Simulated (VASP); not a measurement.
GaAs:

```
CELL_PARAMETERS angstrom
0.00000 2.82650 2.82650
2.82650 0.00000 2.82650
2.82650 2.82650 0.00000
ATOMIC_POSITIONS crystal
Ga 0.00000 0.00000 0.00000
As 0.25000 0.25000 0.25000
```

* Program: VASP 6.6.1
* Task: relaxation of cell and atoms
* Functional: LDA
* Potentials or basis: VASP PAW LDA potentials, release 64 (Ga_d, As)
* Cutoff: 500 eV
* k mesh: 10 × 10 × 10
* Occupations: gaussian, width 0.01 eV
* Spin: no spin polarisation

At the start: pressure -1.6 GPa; volume 22.58 Å³/atom.

Q: How do energy, volume and symmetry change on relaxing?

A: Over 3 steps the energy falls by 2.5 meV/atom and the volume is 22.08 Å³/atom (-2.2 %); space group F-43m (No. 216, to 0.1 Å) before and after.

The path:
```csv
step,energy change (eV),largest force (eV/Å),pressure (GPa),volume (Å³)
1,0.0000,0.0000,-1.58,45.16
2,-0.0040,0.0000,0.76,43.72
3,-0.0051,0.0000,0.01,44.16
```

Final structure:
```
Ga As
1.0
     0.00000    2.80546    2.80546
     2.80546    0.00000    2.80546
     2.80546    2.80546    0.00000
Ga As
1 1
Direct
  0.00000 0.00000 0.00000
  0.25000 0.25000 0.25000
```

The LDA cell relaxation behind this (2 atoms in its input) needed 63 s (wall time) on one MPI rank of Intel Xeon 8481C. Launch command: `mpirun -np 1 vasp_std > vasp.out`. The host was shared, so the time is rough.
